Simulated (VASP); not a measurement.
# RuS2: single point with PBE+D4

The system is RuS2.

```
Ru S
1.0
     4.05873    0.00000    0.00000
     0.00000    4.05873    0.00000
     0.00000    0.00000    2.97751
Ru S
1 2
Direct
  0.00000 0.00000 0.00000
  0.50000 0.00000 0.50000
  0.00000 0.50000 0.50000
```

```yaml
Program: VASP 6.6.1
Task: single point
Functional: PBE
Dispersion: D4
Potentials_or_basis: VASP PAW PBE potentials, release 64 (Ru_pv, S)
Cutoff: 500 eV
k_mesh: 12 × 12 × 16
Occupations: gaussian, width 0.1 eV
Spin: no spin polarisation
Dipole_correction: no
Further_INCAR_settings: ALGO = Normal; EDIFF = 1e-06; NBANDS = 20
```

- Pressure: -4.1 GPa
- Band gap on the k mesh: zero (bands 13 and 14 overlap by 2.16 eV)
- Dispersion energy per atom: -0.415 eV

Stress tensor (GPa, compression positive):
```
-4.16  0.00  0.00
 0.00 -4.16  0.00
 0.00  0.00 -4.06
```

Levels at points of the mesh, in eV from the Fermi level:
```
           k point  band 9  band 10  band 11  band 12  band 13  band 14  band 15  band 16  band 17  band 18
(0.00, 0.00, 0.00)   -1.92    -1.45    -1.45    -0.97    -0.20    -0.20    -0.08     0.80     3.85     6.66
(0.50, 0.00, 0.00)   -3.10    -2.88    -2.63    -1.42    -0.14     0.69     1.03     3.12     6.93     8.64
(0.50, 0.50, 0.00)   -3.05    -3.05    -2.13     0.20     1.30     3.16     3.16     4.15     7.39     7.39
(0.00, 0.00, 0.50)   -6.06    -1.21    -0.38    -0.38     0.83     2.87     4.24     4.24     4.43     5.00
(0.50, 0.00, 0.50)   -3.00    -1.92    -1.70    -1.60    -1.44    -0.63     1.08     4.04     6.17     6.78
(0.50, 0.50, 0.50)   -4.81    -2.24    -1.81    -0.78    -0.72    -0.72     0.60     1.97     3.04     5.77
```

Run time: 4 min on 1 thread of Intel(R) Xeon(R) Processor (Emerald Rapids), with other jobs on the host, peak memory 0.32 GiB.

Caveat: the cell stands under tension.
